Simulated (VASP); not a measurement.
# BP in VASP: single point with PBEsol

Aim: the single point of BP with PBEsol.

All numbers are computed with VASP 6.6.1; they aren't measurements. Logs are shortened: lines on timing, memory, paths and dates and some standing lists are left out, and cuts for length are marked.

## (1) The cell of the first run

The cell holds a slab with vacuum, 2 atoms: a = 3.187 Å, b = 3.187 Å, c = 21.320 Å, α = 90.00°, β = 90.00°, γ = 120.00°.

## (2) Single point, PBEsol

The input, INCAR:

```
SYSTEM = BP
PREC = Accurate ; ENCUT = 420
EDIFF = 1E-6 ; ISMEAR = 0
SIGMA = 0.04 ; LREAL = .False.
LASPH = .True. ; NELM = 120
ALGO = Normal ; ISIF = 2
LWAVE = .False. ; LCHARG = .False.
LDIPOL = .True. ; IDIPOL = 3
DIPOL = 0.5 0.5 0.653 ; GGA = PS
NBANDS = 11 ; GGA_COMPAT = .False.
NELMDL = -8
```

The input, KPOINTS:

```
regular mesh
0
Gamma
  12 12 1
  0 0 0
```

The input, POSCAR:

```
BP
1.0
    3.1872808106      0.0000000000      0.0000000000
   -1.5936404053      2.7602661510      0.0000000000
    0.0000000000      0.0000000000     21.3200000000
B P
1 1
Direct
    0.3333333333      0.6666666667      0.6527522988
    0.0000000000      0.0000000000      0.6523077301
```

Potentials or basis: VASP PAW PBE potentials, release 64 (B, P).

The run is started by

```console
$ cat potpaw_PBE.64/B/POTCAR potpaw_PBE.64/P/POTCAR > POTCAR
$ mpirun -np 1 vasp_std > vasp.out
```

OUTCAR:

```text
SYSTEM = BP
   PREC = Accurate
   ENCUT = 420
   EDIFF = 1E-6
   ISMEAR = 0
   LREAL = .False.
   LASPH = .True.
   NELM = 120
   ISIF = 2
   GGA = PS
   NELMDL = -8

 ion  position               nearest neighbor table
   1  0.333  0.667  0.653-   2 1.84   2 1.84   2 1.84
   2  0.000  0.000  0.652-   1 1.84   1 1.84   1 1.84

  LATTYP: Found a hexagonal cell.
 ALAT       =     3.1872808106
 C/A-ratio  =     6.6890874281

  Lattice vectors:

 A1 = (   3.1872808106,   0.0000000000,   0.0000000000)
 A2 = (  -1.5936404053,   2.7602661510,   0.0000000000)
 A3 = (   0.0000000000,   0.0000000000,  21.3200000000)

Analysis of symmetry for initial positions (statically):
=====================================================================
 Subroutine PRICEL returns:
 Original cell was already a primitive cell.

 Routine SETGRP: Setting up the symmetry group for a
 hexagonal supercell.

 Subroutine GETGRP returns: Found  6 space group operations
 (whereof  6 operations were pure point group operations)
 out of a pool of 24 trial point group operations.

The static configuration has the point symmetry C_3v.

Analysis of symmetry for dynamics (positions and initial velocities):
=====================================================================
 Subroutine PRICEL returns:
 Original cell was already a primitive cell.

 Routine SETGRP: Setting up the symmetry group for a
 hexagonal supercell.

 Subroutine GETGRP returns: Found  6 space group operations
 (whereof  6 operations were pure point group operations)
 out of a pool of 24 trial point group operations.

The dynamic configuration has the point symmetry C_3v.

 Subroutine INISYM returns: Found  6 space group operations
 (whereof  6 operations are pure point group operations),
 and found     1 'primitive' translations

----------------------------------------------------------------------------------------

                                     Primitive cell

  volume of cell :     187.5679

  direct lattice vectors                    reciprocal lattice vectors
     3.187280811  0.000000000  0.000000000     0.313747065  0.181141952  0.000000000
    -1.593640405  2.760266151  0.000000000     0.000000000  0.362283905  0.000000000
     0.000000000  0.000000000 21.320000000     0.000000000  0.000000000  0.046904315

  length of vectors
     3.187280811  3.187280811 21.320000000     0.362283905  0.362283905  0.046904315

  position of ions in fractional coordinates (direct lattice)
     0.333333333  0.666666667  0.652752299
     0.000000000  0.000000000  0.652307730

  ion indices of the primitive-cell ions
   primitive index   ion index
                 1           1
                 2           2

----------------------------------------------------------------------------------------

 KPOINTS: regular mesh

Automatic generation of k-mesh.
 Grid dimensions read from file:
 generate k-points for:   12   12    1

 Generating k-lattice:

  Cartesian coordinates                     Fractional coordinates (reciprocal lattice)
     0.026145589  0.015095163  0.000000000     0.083333333  0.000000000  0.000000000
     0.000000000  0.030190325  0.000000000     0.000000000  0.083333333  0.000000000
     0.000000000  0.000000000  0.046904315     0.000000000  0.000000000  1.000000000

  Length of vectors
     0.030190325  0.030190325  0.046904315

  Shift w.r.t. Gamma in fractional coordinates (k-lattice)
     0.000000000  0.000000000  0.000000000

 Subroutine IBZKPT returns following result:
 ===========================================

 Found     19 irreducible k-points:

 Following reciprocal coordinates:
            Coordinates               Weight
  0.000000  0.000000  0.000000      1.000000
  0.083333  0.000000  0.000000      6.000000
  0.166667  0.000000  0.000000      6.000000
  0.250000  0.000000  0.000000      6.000000
  0.333333  0.000000  0.000000      6.000000
  0.416667  0.000000  0.000000      6.000000
[... 11 lines left out ...]
  0.333333  0.250000  0.000000     12.000000
  0.333333  0.333333  0.000000      2.000000
   k-points           NKPTS =     19   k-points in BZ     NKDIM =     19   number of bands    NBANDS=     11
   number of dos      NEDOS =    301   number of ions     NIONS =      2
   total plane-waves  NPLWV =  82944
   dimension x,y,z NGX =    24 NGY =   24 NGZ =  144
   dimension x,y,z NGXF=    48 NGYF=   48 NGZF=  288
   ions per type =               1   1
   NGX,Y,Z   is equivalent  to a cutoff of  12.52, 12.52, 11.23 a.u.
   NGXF,Y,Z  is equivalent  to a cutoff of  25.04, 25.04, 22.46 a.u.
 SYSTEM =  BP
   PREC   = accura    normal or accurate (medium, high low for compatibility)
   ISTART =      0    job   : 0-new  1-cont  2-samecut
   ICHARG =      2    charge: 1-file 2-atom 10-const
   ISPIN  =      1    spin polarized calculation?
   LNONCOLLINEAR =      F non collinear calculations
   LSORBIT =      F    spin-orbit coupling
   LASPH  =      T    aspherical Exc in radial PAW
   ENCUT  =  420.0 eV  30.87 Ry    5.56 a.u.   5.33  5.33 35.63*2*pi/ulx,y,z
   NELM   =    120;   NELMIN=  2; NELMDL= -8     # of ELM steps
   EDIFF  = 0.1E-05   stopping-criterion for ELM
   LREAL  =      F    real-space projection
   EDIFFG = 0.1E-04   stopping-criterion for IOM
   NSW    =      0    number of steps for IOM
   IBRION =     -1    ionic relax: 0-MD 1-quasi-New 2-CG
   NFREE  =      0    steps in history (QN), initial steepest desc. (CG)
   ISIF   =      2    stress and relaxation
   ISYM   =      2    0-nonsym 1-usesym 2-fastsym
   POTIM  = 0.5000    time-step for ionic-motion
   TEBEG  =    0.0;   TEEND  =   0.0 temperature during run
   PSTRESS=    0.0 pullay stress
   NELECT =       8.0000    total number of electrons
   NUPDOWN=      -1.0000    fix difference up-down
   EMIN   =  10.00;   EMAX   =-10.00  energy-range for DOS
   EFERMI =   0.00;   METHOD = LEGACY
   ISMEAR =     0;   SIGMA  =   0.04  broadening in eV -4-tet -1-fermi 0-gaus
   EFERMI_NEDOS =   21; number of points for ismear=-14 and -15
   IALGO  =     38    algorithm
   IMIX   =      4    mixing-type and parameters
     AMIX     =   0.40;   BMIX     =  1.00
     AMIX_MAG =   1.60;   BMIX_MAG =  1.00
  volume/ion in A,a.u.               =      93.78       632.89
  Fermi-wavevector in a.u.,A,eV,Ry     =   0.571986  1.080897  4.451389  0.327168
  Thomas-Fermi vector in A             =   1.612674
   LORBIT       =      0    0 simple, 1 ext, 2 COOP (PROOUT), +10 PAW based schemes
   GGA     = PS    functional components
   LHFCALC =     F    Hartree Fock is set to
   AEXX    =    0.0000 exact exchange contribution
   IVDW    =     0    specifies the selected vdW correction
   LEPSILON=     F    determine dielectric tensor
   LRPA    =     F    only Hartree local field effects (RPA)
 non-spin polarized calculation
 Gauss-broadening in eV      SIGMA  =   0.04
  energy-cutoff  :      420.00
  volume of cell :      187.57
 maximum number of plane-waves:      3731
 NGX is ok and might be reduce to    24
   NGX = 11   NGY = 11   NGZ = 71

 number of electron       8.0000001 magnetization

 dipolmoment           0.000000      0.000000      0.000260 electrons x Angstroem

 Free energy of the ion-electron system (eV)
  ---------------------------------------------------
  ext. energy  EPLUGINS =         0.00000000
  ---------------------------------------------------
  free energy    TOTEN  =       -12.70916320 eV

  energy without entropy =      -12.70916320  energy(sigma->0) =      -12.70916320

 E-fermi :  -3.4162     XC(G=0):  -2.0329

 val. band max:       -3.6195614738   @ k =   0.3333   0.3333   0.0000
 cond. band min:      -2.7626583145   @ k =   0.3333   0.3333   0.0000
 fundamental gap:      0.8569031594
 Fermi energy:        -3.4162090213

 k-point     1 :       0.0000    0.0000    0.0000
  band No.  band energies     occupation
      1     -17.4132      2.00000
      2      -7.8905      2.00000
      3      -5.2250      2.00000
      4      -5.2250      2.00000
      5       0.1862      0.00000
      6       1.0862      0.00000
      7       1.0862      0.00000
      8       1.3645      0.00000
      9       1.5656      0.00000
     10       2.2711      0.00000
     11       2.4746      0.00000

 k-point     2 :       0.0833    0.0000    0.0000
  band No.  band energies     occupation
      1     -17.3056      2.00000
      2      -7.7735      2.00000
      3      -5.7650      2.00000
      4      -5.4370      2.00000
      5       0.3039      0.00000
      6       0.9076      0.00000
      7       1.4988      0.00000
      8       1.5286      0.00000
      9       1.7071      0.00000
     10       2.6087      0.00000
     11       2.6624      0.00000

 k-point     3 :       0.1667    0.0000    0.0000
  band No.  band energies     occupation
      1     -16.9854      2.00000
      2      -7.4250      2.00000
      3      -7.0421      2.00000
      4      -5.9245      2.00000
      5       0.3829      0.00000
      6       0.7968      0.00000
      7       1.8989      0.00000
      8       2.1191      0.00000
      9       2.7024      0.00000
     10       2.9969      0.00000
     11       3.2053      0.00000
[... 197 lines left out ...]
 k-point    18 :       0.3333    0.2500    0.0000
  band No.  band energies     occupation
      1     -14.1516      2.00000
      2     -11.4791      2.00000
      3      -9.5591      2.00000
      4      -4.1397      2.00000
      5      -2.2872      0.00000
      6       2.9426      0.00000
      7       3.0495      0.00000
      8       4.4909      0.00000
      9       5.6131      0.00000
     10       6.4752      0.00000
     11       6.6260      0.00000

 k-point    19 :       0.3333    0.3333    0.0000
  band No.  band energies     occupation
      1     -13.8852      2.00000
      2     -11.5355      2.00000
      3     -10.0176      2.00000
      4      -3.6196      2.00000
      5      -2.7627      0.00000
      6       2.6748      0.00000
      7       3.7969      0.00000
      8       4.8786      0.00000
      9       6.1500      0.00000
     10       7.1989      0.00000
     11       7.3065      0.00000

------------------------ aborting loop because EDIFF is reached ----------------------------------------

 vacuum level on the upper side and lower side of the slab       (xc-potential included)        -0.121        -0.127

  FORCE on cell =-STRESS in cart. coord.  units (eV):
  Direction    XX          YY          ZZ          XY          YZ          ZX
  --------------------------------------------------------------------------------------
  -------------------------------------------------------------------------------------
  Total        0.4540171      0.4540171     -0.0041858      0.0000000      0.0000000      0.0000000
  in kB        3.8781470      3.8781470     -0.0357545      0.0000000      0.0000000      0.0000000
  external PRESSURE =       2.5735131 kB  Pullay stress =       0.0000000 kB

 VOLUME and BASIS-vectors are now :
 -----------------------------------------------------------------------------
  energy-cutoff  :      420.00
  volume of cell :      187.57
      direct lattice vectors                 reciprocal lattice vectors
     3.187280811  0.000000000  0.000000000     0.313747065  0.181141952  0.000000000
    -1.593640405  2.760266151  0.000000000     0.000000000  0.362283905  0.000000000
     0.000000000  0.000000000 21.320000000     0.000000000  0.000000000  0.046904315

 POSITION                                       TOTAL-FORCE (eV/Angst)
 -----------------------------------------------------------------------------------
     -0.00000      1.84018     13.91668         0.000000     -0.000000     -0.024586
      0.00000      0.00000     13.90720        -0.000000      0.000000      0.024586
 -----------------------------------------------------------------------------------
    total drift:                                0.000000     -0.000000      0.000054

  FREE ENERGIE OF THE ION-ELECTRON SYSTEM (eV)
  ---------------------------------------------------
  free  energy   TOTEN  =       -12.7091631979 eV

  energy  without entropy=      -12.7091631979  energy(sigma->0) =      -12.70916320

 vacuum level on the upper side and lower side of the slab         1.385         1.380
```

It took 44 s on 1 thread of Intel Xeon 8481C, shared host; peak memory 0.26 GiB.

Results:

- Free energy: -12.7092 eV
- Largest force: 0.025 eV/Å
- Band gap on the k mesh: 0.86 eV

Forces on the atoms (eV/Å):
```
B    0.000  0.000 -0.025
P    0.000  0.000  0.025
```

Caveat: the PAW data sets were made with another functional, which shifts forces and pressure a little.
